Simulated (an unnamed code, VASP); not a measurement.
## NiO in VASP and in the unnamed code

File POSCAR:

```
NiO
1.0
    0.0000000000      2.2835484600      2.2835484600
    2.2835484600      0.0000000000      2.2835484600
    2.2835484600      2.2835484600      0.0000000000
Ni O
1 1
Direct
    0.0000000000      0.0000000000      0.0000000000
    0.2500000000      0.2500000000      0.2500000000
```

File INCAR.step1:

```
  ALGO = Normal
  EDIFF = 1E-5
  ENCUT = 520
  GGA = PE
  GGA_COMPAT = F
  ISIF = 2
  ISMEAR = -1
  ISPIN = 2
  LASPH = T
  LCHARG = F
  LMAXMIX = 4
  LORBIT = 11
  LREAL = F
  LWAVE = T
  MAGMOM = 1 0
  NBANDS = 23
  NELM = 200
  PREC = Accurate
  SIGMA = 0.05
```

INCAR.step2

```
  AEXX = 0.25
  ALGO = Normal
  EDIFF = 1E-6
  ENCUT = 520
  GGA = PS
  GGA_COMPAT = F
  HFSCREEN = 0.207
  ISIF = 2
  ISMEAR = -1
  ISPIN = 2
  ISTART = 1
  LASPH = T
  LCHARG = F
  LHFCALC = T
  LMAXMIX = 4
  LORBIT = 11
  LREAL = F
  LWAVE = F
  MAGMOM = 1 0
  NBANDS = 23
  NELM = 200
  PREC = Accurate
  PRECFOCK = Normal
  SIGMA = 0.05
```

KPOINTS

```
k-points
0
Gamma
  5 5 5
```

Contents of input:

```
crystal:
  lattice:
    - [0.0, 2.28354846, 2.28354846]
    - [2.28354846, 0.0, 2.28354846]
    - [2.28354846, 2.28354846, 0.0]
  atoms:
    - { symbol: Ni, position: [0.0, 0.0, 0.0], spin: 1.0 }
    - { symbol: O, position: [0.25, 0.25, 0.25] }
hamiltonian:
  xc:
    exchange: hjs_pbesol
    correlation: pbesol
    exx: { coeff: 0.25, omega: 0.207 }
  pseudopotentials: { kind: paw }
magnetization:
  spin_polarized: true
kpoints:
  mp_grid: { grid: [5, 5, 5] }
  band_path:
    path:
      - [[0.0, 0.0, 0.0], [0.5, 0.0, 0.5], [0.5, 0.25, 0.75], [0.375, 0.375, 0.75], [0.0, 0.0, 0.0], [0.5, 0.5, 0.5], [0.625, 0.25, 0.625], [0.5, 0.25, 0.75], [0.5, 0.5, 0.5], [0.375, 0.375, 0.75]]
      - [[0.625, 0.25, 0.625], [0.5, 0.0, 0.5]]
    npoints: 4
scf:
  occupations: { method: fermi_dirac, width: 0.05 }
  n_extra_bands: 6
output:
  forces: true
  stress: true
  eigenvalues: true
  fatbands: false
  write_density: true
  write_potential: true
  elf: true
  volumetric_format: npy
```

Alike in both runs: functional PBEsol-based screened hybrid with a share of 0.25 of exact exchange and HFSCREEN = 0.207; k mesh 5 × 5 × 5; occupations fermi-dirac, width 0.05 eV; collinear spin.

|  | VASP | unnamed code |
| --- | --- | --- |
| version | VASP 6.6.1 | unnamed code |
| potentials or method | VASP PAW PBE potentials, release 64 (Ni_sv_GW, O) | unnamed-code PAW |
| plane-wave cutoff (eV) | 520 | 420 |
| valence electrons in the cell | 24 | 24 |
| task | single point | band structure |

```tsv
	VASP	unnamed code	unnamed code less VASP
gap on the k mesh at the Fermi level (eV)	none	none	-
net moment per atom (μB)	1.00	1.00	0.000
size of the moment on the site where the two differ most (μB)	1.70	1.66	-0.039
```

VASP's potentials were made for PBE, not for PBEsol-based screened hybrid. Site moments also hang on the region over which each program counts them. A gap of «none» marks a metal or a gap that the smearing closes. With one functional, cell and mesh, what is left measures potentials, basis and numerics.

The k mesh is coarse, so the values compare programs but aren't converged. Noted on the unnamed code's run: the magnetic or orbital state may not be the lowest.

Time and hardware:

|  | VASP | unnamed code |
| --- | --- | --- |
| wall time | not given | 57 s |
| run on | 1 core | 2 threads |
| processor | Intel Xeon Platinum 8259CL (Skylake/Cascade Lake) | AMD EPYC 7R13 (Zen 3) |
| GPUs | none | 1 NVIDIA H100 GPU |
| launch command | `mpirun -np 1 vasp_std > vasp.out` | not recorded |

Each run was timed once on a shared host, so it is rough. A run may also have computed things that aren't shown. The unnamed code was a development build.
